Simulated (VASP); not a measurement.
Input of a VASP 6.6.1 run:

INCAR

```
SYSTEM = TmCdBr
PREC     = Accurate       ! precision mode
ENCUT    = 500            ! plane-wave cutoff, eV
EDIFF    = 1E-7           ! SCF threshold, eV
ISMEAR   = 0              ! smearing method
SIGMA    = 0.1            ! smearing width, eV
LREAL    = .False.        ! projectors in reciprocal space
LASPH    = .True.         ! aspherical terms in the spheres
NELM     = 200            ! most SCF steps
ALGO     = Normal         ! electronic algorithm
ISIF     = 3              ! what is computed and relaxed
LWAVE    = .False.        ! write WAVECAR
LCHARG   = .False.        ! write CHGCAR
GGA      = PE             ! functional
IBRION   = 2              ! ionic algorithm
NSW      = 90             ! ionic steps
EDIFFG   = -0.04          ! ionic threshold
GGA_COMPAT= .False.      
NELMIN   = 4            
LMAXMIX  = 6              ! l up to which the mixer works
```

KPOINTS

```
regular mesh
0
Gamma
  4 4 4
  0 0 0
```

Contents of POSCAR:

```
TmCdBr
1.0
    4.8405501044      0.0000000000      0.0000000000
    0.0000000000      4.8405501044      0.0000000000
    0.0000000000      0.0000000000      7.3770563755
Tm Cd Br
2 2 2
Direct
    0.5000000000      0.5000000000      0.0000000000
    0.0000000000      0.0000000000      0.0000000000
    0.0000000000      0.5000000000      0.2837726953
    0.5000000000      0.0000000000      0.7162273047
    0.0000000000      0.5000000000      0.7118024697
    0.5000000000      0.0000000000      0.2881975303
```

Potentials or basis: VASP PAW PBE potentials, release 64 (Tm_3, Cd, Br), 4f in core.

The run is started by

```console
$ cat potpaw_PBE.64/Tm_3/POTCAR potpaw_PBE.64/Cd/POTCAR potpaw_PBE.64/Br/POTCAR > POTCAR
$ mpirun -np 1 vasp_std > vasp.out
```

(1) Estimate the relaxed volume.

(2) What does it give for the space group after relaxing (to 0.1 Å)?

(3) Estimate the band gap on the k mesh.

(4) Estimate the relaxed cell.

Answers

(1) 29.05 Å³/atom.

(2) P4/nmm (No. 129).

(3) zero (bands 28 and 29 overlap by 0.33 eV).

(4) a = 4.897 Å, b = 4.897 Å, c = 7.268 Å, α = 90.00°, β = 90.00°, γ = 90.00°.

Caveat: spin-orbit coupling is left out, which moves the levels of the heavy elements; the 4f electrons are frozen in the core, so they carry no moment and show no levels; the run has no spin polarisation.

Run time: the PBE cell relaxation behind this (6 atoms in its input) needed 5.3 min of wall time on one MPI rank of Intel Xeon Platinum 8259CL (Skylake/Cascade Lake). The host was shared with other jobs, which can slow a run.
